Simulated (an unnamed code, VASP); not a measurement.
# Two plane-wave programs on SrTe

```
Sr Te
1.0
     4.07897    0.00000    0.00000
     0.00000    4.07897    0.00000
     0.00000    0.00000    4.07897
Sr Te
1 1
Direct
  0.00000 0.00000 0.00000
  0.50000 0.50000 0.50000
```

Alike in both runs: task single point; functional PBE; k mesh 4 × 4 × 4; occupations tetrahedron; no spin polarisation.

|  | VASP | unnamed code |
| --- | --- | --- |
| version | VASP 6.6.1 | unnamed code |
| potentials or method | VASP PAW PBE potentials, release 64 (Sr_sv, Te) | plane waves |
| plane-wave cutoff (eV) | 500 | 420 |
| valence electrons in the cell | 16 | 26 |

The unnamed code gave:

```
gap on the k mesh at the Fermi level (eV) : 0.45
pressure (GPa)                            : 0.4
```

Q: What did VASP give for the same quantities?

A: gap on the k mesh at the Fermi level (eV): 0.43; pressure (GPa): 0.5.

VASP's potentials hold 16 valence electrons a cell and the unnamed code's 26, so a difference there can come from the potentials and not from the codes. The unnamed code's warnings: band table not solved further, tetrahedron derivatives may miss energy slope.

Spin-orbit coupling is off throughout.

How long it took:

- unnamed code: 0.8 s of wall time on 4 threads of an Arm Neoverse N1, started by `dft run input.yaml --threads 4 --pin off --max-ram 3686MiB --backend cpu --events-out ev --progress --plain --runs-dir out`.

Each run was timed once on a host shared with other jobs, which can slow it. A time includes anything else that the run computed. The unnamed code was a development build.
